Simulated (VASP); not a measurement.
# HgTe (F-43m) in VASP: notebook

Runs on HgTe. Level: PBE. Tasks: single point.

All numbers are computed with VASP 6.6.1; they aren't measurements. Logs are shortened: lines on timing, memory, paths and dates and some standing lists are left out, and cuts for length are marked.

## Step 1: The cell of the first run

The structure is cubic, space group F-43m (No. 216). The conventional cell has a = 6.516 Å, b = 6.516 Å, c = 6.516 Å, α = 90.00°, β = 90.00°, γ = 90.00°. Within 3.7 Å of Hg (site symmetry -43m) lie 4 Te at 2.82 Å. Within 3.7 Å of Te (site symmetry -43m) lie 4 Hg at 2.82 Å.

## Step 2: Single point, PBE (34.58 Å³/atom)

INCAR reads:

```
ALGO = Normal
EDIFF = 1E-6
ENCUT = 500
GGA = PE
GGA_COMPAT = False
ISIF = 2
ISMEAR = 0
LASPH = True
LCHARG = True
LELF = True
LREAL = False
LVHAR = True
LWAVE = False
NBANDS = 16
NELM = 120
PREC = Accurate
SIGMA = 0.1
```

KPOINTS reads:

```
k-points
0
Gamma
  12 12 12
```

POSCAR reads:

```
HgTe
1.0
    0.0000000000      3.2578965736      3.2578965736
    3.2578965736      0.0000000000      3.2578965736
    3.2578965736      3.2578965736      0.0000000000
Hg Te
1 1
Direct
    0.0000000000      0.0000000000      0.0000000000
    0.2500000000      0.2500000000      0.2500000000
```

Potentials or basis: VASP PAW PBE potentials, release 64 (Hg, Te).

Run with:

```bash
$ cat potpaw_PBE.64/Hg/POTCAR potpaw_PBE.64/Te/POTCAR > POTCAR
$ mpirun -np 1 vasp_std > vasp.out
```

OUTCAR:

```text
EDIFF = 1E-6
   ENCUT = 500
   GGA = PE
   ISIF = 2
   ISMEAR = 0
   LASPH = True
   LREAL = False
   NELM = 120
   PREC = Accurate

 ion  position               nearest neighbor table
   1  0.000  0.000  0.000-   2 2.82   2 2.82   2 2.82   2 2.82
   2  0.250  0.250  0.250-   1 2.82   1 2.82   1 2.82   1 2.82

  LATTYP: Found a face centered cubic cell.
 ALAT       =     6.5157931472

  Lattice vectors:

 A1 = (   0.0000000000,   3.2578965736,   3.2578965736)
 A2 = (   3.2578965736,   0.0000000000,   3.2578965736)
 A3 = (   3.2578965736,   3.2578965736,   0.0000000000)

Analysis of symmetry for initial positions (statically):
=====================================================================
 Subroutine PRICEL returns:
 Original cell was already a primitive cell.

 Routine SETGRP: Setting up the symmetry group for a
 face centered cubic supercell.

 Subroutine GETGRP returns: Found 24 space group operations
 (whereof 24 operations were pure point group operations)
 out of a pool of 48 trial point group operations.

The static configuration has the point symmetry T_d .

Analysis of symmetry for dynamics (positions and initial velocities):
=====================================================================
 Subroutine PRICEL returns:
 Original cell was already a primitive cell.

 Routine SETGRP: Setting up the symmetry group for a
 face centered cubic supercell.

 Subroutine GETGRP returns: Found 24 space group operations
 (whereof 24 operations were pure point group operations)
 out of a pool of 48 trial point group operations.

The dynamic configuration has the point symmetry T_d .

 Subroutine INISYM returns: Found 24 space group operations
 (whereof 24 operations are pure point group operations),
 and found     1 'primitive' translations

----------------------------------------------------------------------------------------

                                     Primitive cell

  volume of cell :      69.1579

  direct lattice vectors                    reciprocal lattice vectors
     0.000000000  3.257896574  3.257896574    -0.153473258  0.153473258  0.153473258
     3.257896574  0.000000000  3.257896574     0.153473258 -0.153473258  0.153473258
     3.257896574  3.257896574  0.000000000     0.153473258  0.153473258 -0.153473258

  length of vectors
     4.607361519  4.607361519  4.607361519     0.265823480  0.265823480  0.265823480

  position of ions in fractional coordinates (direct lattice)
     0.000000000  0.000000000  0.000000000
     0.250000000  0.250000000  0.250000000

  ion indices of the primitive-cell ions
   primitive index   ion index
                 1           1
                 2           2

----------------------------------------------------------------------------------------

 KPOINTS: k-points

Automatic generation of k-mesh.
 Grid dimensions read from file:
 generate k-points for:   12   12   12

 Generating k-lattice:

  Cartesian coordinates                     Fractional coordinates (reciprocal lattice)
    -0.012789438  0.012789438  0.012789438     0.083333333  0.000000000  0.000000000
     0.012789438 -0.012789438  0.012789438     0.000000000  0.083333333  0.000000000
     0.012789438  0.012789438 -0.012789438     0.000000000  0.000000000  0.083333333

  Length of vectors
     0.022151957  0.022151957  0.022151957

  Shift w.r.t. Gamma in fractional coordinates (k-lattice)
     0.000000000  0.000000000  0.000000000

 Subroutine IBZKPT returns following result:
 ===========================================

 Found     72 irreducible k-points:

 Following reciprocal coordinates:
            Coordinates               Weight
  0.000000  0.000000  0.000000      1.000000
  0.083333  0.000000  0.000000      8.000000
  0.166667  0.000000  0.000000      8.000000
  0.250000  0.000000  0.000000      8.000000
  0.333333  0.000000  0.000000      8.000000
  0.416667  0.000000  0.000000      8.000000
[... 16 lines left out ...]
  0.500000  0.166667  0.000000     24.000000
 -0.416667  0.166667  0.000000     24.000000
 [... further k-points ...]
   k-points           NKPTS =     72   k-points in BZ     NKDIM =     72   number of bands    NBANDS=     16
   number of dos      NEDOS =    301   number of ions     NIONS =      2
   total plane-waves  NPLWV =  46656
   dimension x,y,z NGX =    36 NGY =   36 NGZ =   36
   dimension x,y,z NGXF=    72 NGYF=   72 NGZF=   72
   ions per type =               1   1
   NGX,Y,Z   is equivalent  to a cutoff of  12.99, 12.99, 12.99 a.u.
   NGXF,Y,Z  is equivalent  to a cutoff of  25.98, 25.98, 25.98 a.u.
 SYSTEM =  unknown system
   PREC   = accura    normal or accurate (medium, high low for compatibility)
   ISTART =      0    job   : 0-new  1-cont  2-samecut
   ICHARG =      2    charge: 1-file 2-atom 10-const
   ISPIN  =      1    spin polarized calculation?
   LNONCOLLINEAR =      F non collinear calculations
   LSORBIT =      F    spin-orbit coupling
   LASPH  =      T    aspherical Exc in radial PAW
   ENCUT  =  500.0 eV  36.75 Ry    6.06 a.u.   8.40  8.40  8.40*2*pi/ulx,y,z
   NELM   =    120;   NELMIN=  2; NELMDL= -5     # of ELM steps
   EDIFF  = 0.1E-05   stopping-criterion for ELM
   LREAL  =      F    real-space projection
[... 7 lines left out ...]
   TEBEG  =    0.0;   TEEND  =   0.0 temperature during run
   PSTRESS=    0.0 pullay stress
   NELECT =      18.0000    total number of electrons
   NUPDOWN=      -1.0000    fix difference up-down
   EMIN   =  10.00;   EMAX   =-10.00  energy-range for DOS
   EFERMI =   0.00;   METHOD = LEGACY
   ISMEAR =     0;   SIGMA  =   0.10  broadening in eV -4-tet -1-fermi 0-gaus
   EFERMI_NEDOS =   21; number of points for ismear=-14 and -15
   IALGO  =     38    algorithm
   IMIX   =      4    mixing-type and parameters
     AMIX     =   0.40;   BMIX     =  1.00
     AMIX_MAG =   1.60;   BMIX_MAG =  1.00
  volume/ion in A,a.u.               =      34.58       233.35
  Fermi-wavevector in a.u.,A,eV,Ry     =   1.045246  1.975228 14.864889  1.092538
  Thomas-Fermi vector in A             =   2.180033
   LORBIT       =      0    0 simple, 1 ext, 2 COOP (PROOUT), +10 PAW based schemes
   GGA     = PE    functional components
   LHFCALC =     F    Hartree Fock is set to
   AEXX    =    0.0000 exact exchange contribution
   IVDW    =     0    specifies the selected vdW correction
   LEPSILON=     F    determine dielectric tensor
   LRPA    =     F    only Hartree local field effects (RPA)
 non-spin polarized calculation
 Gauss-broadening in eV      SIGMA  =   0.10
  energy-cutoff  :      500.00
  volume of cell :       69.16
 maximum number of plane-waves:      1807
 NGX is ok and might be reduce to    36

 number of electron      18.0000002 magnetization

 Free energy of the ion-electron system (eV)
  ---------------------------------------------------
  ext. energy  EPLUGINS =         0.00000000
  ---------------------------------------------------
  free energy    TOTEN  =        -3.61782891 eV

  energy without entropy =       -3.61767165  energy(sigma->0) =       -3.61775028

 E-fermi :   2.9103     XC(G=0):  -8.6346

 val. band max:        2.8455335896   @ k =   0.0000   0.0000   0.0000
 cond. band min:       3.2608710004   @ k =   0.0833   0.0000   0.0000
 fundamental gap:      0.4153374108
 Fermi energy:         2.9103414820

 k-point     1 :       0.0000    0.0000    0.0000
  band No.  band energies     occupation
      1      -8.9718      2.00000
      2      -4.3702      2.00000
      3      -4.3702      2.00000
      4      -4.3702      2.00000
      5      -3.8688      2.00000
      6      -3.8688      2.00000
[... 8 lines left out ...]
     15      12.3642      0.00000
     16      12.3642      0.00000

 k-point     2 :       0.0833    0.0000    0.0000
  band No.  band energies     occupation
      1      -8.9385      2.00000
      2      -4.3608      2.00000
      3      -4.3608      2.00000
      4      -4.3580      2.00000
      5      -3.8698      2.00000
      6      -3.8698      2.00000
[... 8 lines left out ...]
     15      11.8372      0.00000
     16      11.8372      0.00000

 k-point     3 :       0.1667    0.0000    0.0000
  band No.  band energies     occupation
      1      -8.8455      2.00000
      2      -4.3360      2.00000
      3      -4.3360      2.00000
      4      -4.3131      2.00000
      5      -3.8713      2.00000
      6      -3.8713      2.00000
[... 8 lines left out ...]
     15      11.4152      0.00000
     16      11.4152      0.00000

 k-point     4 :       0.2500    0.0000    0.0000
  band No.  band energies     occupation
      1      -8.7133      2.00000
      2      -4.3044      2.00000
      3      -4.3044      2.00000
      4      -4.2129      2.00000
      5      -3.8696      2.00000
      6      -3.8696      2.00000
[... 8 lines left out ...]
     15      11.3558      0.00000
     16      11.3558      0.00000

 k-point     5 :       0.3333    0.0000    0.0000
  band No.  band energies     occupation
      1      -8.5748      2.00000
      2      -4.2765      2.00000
      3      -4.2765      2.00000
      4      -4.0302      2.00000
      5      -3.8626      2.00000
      6      -3.8626      2.00000
[... 8 lines left out ...]
     15      11.7144      0.00000
     16      11.7144      0.00000

 k-point     6 :       0.4167    0.0000    0.0000
  band No.  band energies     occupation
      1      -8.4693      2.00000
      2      -4.2590      2.00000
      3      -4.2590      2.00000
      4      -3.8534      2.00000
      5      -3.8534      2.00000
      6      -3.7645      2.00000
[... 8 lines left out ...]
     15      12.3784      0.00000
     16      12.3784      0.00000

 k-point     7 :       0.5000    0.0000    0.0000
  band No.  band energies     occupation
      1      -8.4299      2.00000
      2      -4.2533      2.00000
      3      -4.2533      2.00000
      4      -3.8490      2.00000
      5      -3.8490      2.00000
      6      -3.5788      2.00000
[... 8 lines left out ...]
     15      12.8648      0.00000
     16      12.8648      0.00000

 k-point     8 :       0.0833    0.0833    0.0000
  band No.  band energies     occupation
      1      -8.9274      2.00000
      2      -4.3651      2.00000
      3      -4.3522      2.00000
      4      -4.3522      2.00000
      5      -3.8755      2.00000
      6      -3.8648      2.00000
[... 8 lines left out ...]
     15      11.2335      0.00000
     16      12.3997      0.00000

 k-point     9 :       0.1667    0.0833    0.0000
  band No.  band energies     occupation
      1      -8.8541      2.00000
      2      -4.3485      2.00000
      3      -4.3272      2.00000
      4      -4.3206      2.00000
      5      -3.8814      2.00000
      6      -3.8617      2.00000
[... 8 lines left out ...]
     15      10.8873      0.00000
     16      12.0583      0.00000
[... 172 lines left out ...]
 k-point    19 :       0.1667    0.1667    0.0000
  band No.  band energies     occupation
      1      -8.8029      2.00000
      2      -4.3432      2.00000
      3      -4.3008      2.00000
      4      -4.3008      2.00000
      5      -3.8906      2.00000
      6      -3.8541      2.00000
[... 8 lines left out ...]
     15      11.3083      0.00000
     16      12.5039      0.00000

 k-point    20 :       0.2500    0.1667    0.0000
  band No.  band energies     occupation
      1      -8.7029      2.00000
      2      -4.3151      2.00000
      3      -4.2652      2.00000
      4      -4.2501      2.00000
      5      -3.8927      2.00000
      6      -3.8479      2.00000
[... 8 lines left out ...]
     15      12.0322      0.00000
     16      12.4125      0.00000

 k-point    21 :       0.3333    0.1667    0.0000
  band No.  band energies     occupation
      1      -8.5777      2.00000
      2      -4.2793      2.00000
      3      -4.2317      2.00000
      4      -4.1463      2.00000
      5      -3.8747      2.00000
      6      -3.8424      2.00000
[... 8 lines left out ...]
     15      12.2326      0.00000
     16      12.5238      0.00000

 k-point    22 :       0.4167    0.1667    0.0000
  band No.  band energies     occupation
      1      -8.4604      2.00000
      2      -4.2520      2.00000
      3      -4.2097      2.00000
      4      -4.0023      2.00000
      5      -3.8395      2.00000
      6      -3.7965      2.00000
[... 8 lines left out ...]
     15      12.2556      0.00000
     16      12.9440      0.00000

 k-point    23 :       0.5000    0.1667    0.0000
  band No.  band energies     occupation
      1      -8.3851      2.00000
      2      -4.2364      2.00000
      3      -4.2024      2.00000
      4      -3.9162      2.00000
      5      -3.8442      2.00000
      6      -3.6053      2.00000
[... 8 lines left out ...]
     15      12.4751      0.00000
     16      12.9802      0.00000

 k-point    24 :      -0.4167    0.1667    0.0000
  band No.  band energies     occupation
      1      -8.3753      2.00000
      2      -4.2305      2.00000
      3      -4.2093      2.00000
      4      -3.8837      2.00000
      5      -3.8582      2.00000
      6      -3.5578      2.00000
[... 8 lines left out ...]
     15      12.1701      0.00000
     16      12.4198      0.00000

 [... further k-points ...]

------------------------ aborting loop because EDIFF is reached ----------------------------------------

  FORCE on cell =-STRESS in cart. coord.  units (eV):
  Direction    XX          YY          ZZ          XY          YZ          ZX
  --------------------------------------------------------------------------------------
  -------------------------------------------------------------------------------------
  Total        1.0911492      1.0911492      1.0911492      0.0000000     -0.0000000      0.0000000
  in kB       25.2785911     25.2785911     25.2785911      0.0000000     -0.0000000      0.0000000
  external PRESSURE =      25.2785911 kB  Pullay stress =       0.0000000 kB

 VOLUME and BASIS-vectors are now :
 -----------------------------------------------------------------------------
  energy-cutoff  :      500.00
  volume of cell :       69.16
      direct lattice vectors                 reciprocal lattice vectors
     0.000000000  3.257896574  3.257896574    -0.153473258  0.153473258  0.153473258
     3.257896574  0.000000000  3.257896574     0.153473258 -0.153473258  0.153473258
     3.257896574  3.257896574  0.000000000     0.153473258  0.153473258 -0.153473258

 POSITION                                       TOTAL-FORCE (eV/Angst)
 -----------------------------------------------------------------------------------
      0.00000      0.00000      0.00000         0.000000      0.000000      0.000000
      1.62895      1.62895      1.62895        -0.000000     -0.000000     -0.000000
 -----------------------------------------------------------------------------------
    total drift:                               -0.000000     -0.000000     -0.000000

  FREE ENERGIE OF THE ION-ELECTRON SYSTEM (eV)
  ---------------------------------------------------
  free  energy   TOTEN  =        -3.6178289084 eV

  energy  without entropy=       -3.6176716481  energy(sigma->0) =       -3.61775028
```

Wall time 68 s (1 thread of Intel Xeon 8481C, shared host); peak memory 0.25 GiB.

What came out:

```
Free energy            : -3.6178 eV
Pressure               : 2.5 GPa
Band gap on the k mesh : zero (filled and empty bands touch)
```

Caveat: semilocal functionals underestimate gaps, and a narrow one can read as zero; spin-orbit coupling is left out, which moves the levels of the heavy elements.

[end of part 1 of 2]

The gap in the log of VASP goes by the Fermi energy; the results here count the filled bands.